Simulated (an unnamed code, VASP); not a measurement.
## ZnSe in VASP and in the unnamed code

The input INCAR:

```
ALGO = Normal ; EDIFF = 1E-6
ENCUT = 500 ; GGA = CA
GGA_COMPAT = F ; ISIF = 2
ISMEAR = -1 ; LASPH = T
LCHARG = F ; LREAL = F
LWAVE = F ; NBANDS = 16
NELM = 120 ; PREC = Accurate
SIGMA = 0.08
```

Contents of KPOINTS:

```
k-points
0
Gamma
  11 11 11
```

POSCAR

```
ZnSe
1.0
    0.0000000000      2.7270719940      2.7270719940
    2.7270719940      0.0000000000      2.7270719940
    2.7270719940      2.7270719940      0.0000000000
Zn Se
1 1
Direct
    0.0000000000      0.0000000000      0.0000000000
    0.2500000000      0.2500000000      0.2500000000
```

Input for the unnamed code:

```yaml
crystal:
  lattice:
    - [0.0, 2.727071994, 2.727071994]
    - [2.727071994, 0.0, 2.727071994]
    - [2.727071994, 2.727071994, 0.0]
  atoms:
    - { symbol: Zn, position: [0.0, 0.0, 0.0] }
    - { symbol: Se, position: [0.25, 0.25, 0.25] }
kpoints:
  mp_grid: { grid: [11, 11, 11] }
scf:
  occupations: { method: fermi_dirac, width: 0.08 }
hamiltonian:
  xc: lda
  pseudopotentials: { kind: all_electron, lapw: { basis_error: 0.001 } }
output:
  forces: true
  stress: true
  eigenvalues: true
  populations: true
```

Change from the starting cell: volume scaled by 0.94, LAPW.

Alike in both runs: task single point; functional LDA; k mesh 11 × 11 × 11; occupations fermi-dirac, width 0.08 eV; no spin polarisation.

|  | VASP | unnamed code |
| --- | --- | --- |
| version | VASP 6.6.1 | unnamed code |
| potentials or method | VASP PAW LDA potentials, release 64 (Zn, Se), cutoff 500 eV | all-electron LAPW, scalar-relativistic |

|  | VASP | unnamed code | unnamed code less VASP |
| --- | --- | --- | --- |
| pressure (GPa) | 5.5 | 5.1 | -0.44 |

LDA's correlation is that of Perdew and Zunger in VASP and of Perdew and Wang (1992) in the unnamed code. The unnamed code ran all-electron here, and VASP with PAW potentials.

Cost of the runs:

|  | VASP | unnamed code |
| --- | --- | --- |
| wall time | not given | 30 s |
| run on | 1 core | 1 thread |
| processor | Intel Xeon 8259CL | Arm Neoverse V2 |
| launch command | `mpirun -np 1 vasp_std > vasp.out` | `dft run input.yaml --threads 1 --pin off --max-ram 2048MiB --backend cpu --events-out ev --progress --plain --runs-dir out` |

Each run was timed once on a shared host, so it is rough. A run may also have computed things that aren't shown. The unnamed code was a development build.
